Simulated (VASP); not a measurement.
Runs of VASP 6.6.1 on TaSi3. The structure is that of space group Fm-3m (No. 225), or close to it. The cells are those of the table. 

| task | cell | k mesh | gap on the mesh (eV) | pressure (GPa) | relaxed volume (Å³/atom) |
| --- | --- | --- | --- | --- | --- |
| single point | a = 4.445 Å, angles 60.0°, 4 atoms | 4 × 4 × 4 | none | -0.4 | - |
| single point | a = 4.424 Å, angles 60.0°, 4 atoms | 6 × 6 × 6 | none | 0.0 | - |
| relaxation of cell and atoms | relaxed from a = 4.628 Å, angles 60.0°, 4 atoms | 4 × 4 × 4 | none | -0.1 | (a) |
| single point | a = 4.426 Å, angles 60.0°, 4 atoms | 12 × 12 × 12 | none | 0.0 | - |
| relaxation of cell and atoms | relaxed from a = 4.445 Å, angles 60.0°, 4 atoms | 6 × 6 × 6 | none | 0.0 | 15.31 |
| single point | a = 4.628 Å, angles 60.0°, 4 atoms | 6 × 6 × 6 | none | -12.2 | - |

Alike in all rows: level PBE; potentials or basis VASP PAW PBE potentials, release 64 (Ta_pv, Si); no spin polarisation; cutoff (eV) 500; smearing gaussian 0.1 eV.

Task: Estimate the missing entries.

Result: (a) 15.49.

Caveats: some runs use coarse meshes; spin-orbit coupling is left out, which moves the levels of the heavy elements.

A k mesh can miss the band edges, and the runs leave out spin-orbit coupling on Ta.

A gap of «none» marks levels without a gap at the run's occupations.

Wall time of the runs with 4 atoms in the input: PBE single point (4 runs), 18 to 80 s each; PBE cell relaxation (2 runs), 72 to 81 s each. They ran on one MPI rank of Intel Xeon 8259CL. Launch command: `mpirun -np 1 vasp_std > vasp.out`. Each time covers all that its run computed. The hosts were shared, so the times are rough.
